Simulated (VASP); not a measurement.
A run of VASP 6.6.1 is set up as follows.

INCAR

```
SYSTEM = MgO
  PREC = Accurate
  ENCUT = 520
  EDIFF = 1E-6
  ISMEAR = 0
  SIGMA = 0.02
  LREAL = .FALSE.
  LASPH = .TRUE.
  NELM = 120
  ALGO = Normal
  ISIF = 2
  LWAVE = .FALSE.
  LCHARG = .TRUE.
  LDIPOL = .TRUE.
  IDIPOL = 3
  DIPOL = 0.5 0.5 0.500
  GGA = PE
  LELF = .TRUE.
  LVHAR = .TRUE.
  LVACPOTAV = .TRUE.
  NBANDS = 11
  GGA_COMPAT = .FALSE.
  NELMDL = -8
```

The input KPOINTS:

```
Automatic mesh
0
G
  9 9 1
  0 0 0
```

File POSCAR:

```
MgO
1.0
    3.2210000000      0.0000000000      0.0000000000
   -1.6105000000      2.7894678256      0.0000000000
    0.0000000000      0.0000000000     28.0000000000
Mg O
1 1
Direct
    0.3333333333      0.6666666667      0.5127500000
    0.6666666667      0.3333333333      0.4872500000
```

Potentials or basis: VASP PAW PBE potentials, release 64 (Mg, O).

Command:

```bash
$ cat potpaw_PBE.64/Mg/POTCAR potpaw_PBE.64/O/POTCAR > POTCAR
$ mpirun -np 1 vasp_std > vasp.out
```

(1) Predict the band gap on the k mesh.

(2) Estimate the largest force.

## Answers

(1) 1.01 eV.

(2) 3.281 eV/Å.

The PBE single point behind this (2 atoms in its input) took 2.1 min on one MPI rank of Intel Xeon 8481C. The host was shared with other jobs, which can slow a run.
